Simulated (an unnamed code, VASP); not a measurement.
# One calculation of BaTiO3, two programs

```xyz
5
Lattice="3.7268 -0.4033 0.0224 -0.2681 3.2741 3.1101 0.3027 -2.7521 2.5899" Properties=species:S:1:pos:R:3 pbc="T T T"
Ba    0.0484    0.5156    5.6877
Ti    1.8816    0.0692    2.9237
O     3.7384   -0.1515    2.8371
O     2.0296   -1.2966    4.1468
O     1.7399    1.6799    4.3891
```

Alike in both runs: functional PBE; k mesh 6 × 5 × 6; occupations fermi-dirac, width 0.05 eV; no spin polarisation.

```csv
,VASP,unnamed code
version,VASP 6.6.1,unnamed code
potentials or method,"VASP PAW PBE potentials, release 64 (Ba_sv, Ti_sv, O_h)",unnamed-code PAW
plane-wave cutoff (eV),1340,420
valence electrons in the cell,40,40
task,single point,band structure
```

```tsv
	VASP	unnamed code	unnamed code less VASP
gap on the k mesh at the Fermi level (eV)	0.58	0.66	+0.083
least direct gap on the mesh (eV)	0.71	0.77	+0.062
pressure (GPa)	19.5	17.1	-2.39
traceless stress, the component that is largest in VASP (GPa)	26.17	24.73	-1.438
rms of the force components (eV/Å)	0.277	0.266	-0.0111
```

Atom by atom the forces differ by 0.015 eV/Å (rms over components). With one functional, cell and mesh, what is left measures potentials, basis and numerics.

Spin-orbit coupling is off throughout.

Cost of the runs:

- unnamed code: 18 s of wall time on 2 threads of an Intel Xeon Platinum 8259CL (Skylake/Cascade Lake), started by `dft run input.yaml --threads 2 --pin off --max-ram 5632MiB --backend cpu --events-out ev --progress --plain --runs-dir out`.

Each time is that of a single run on a host shared with other jobs, which can slow it. A time includes anything else that the run computed. The unnamed code was a development build.
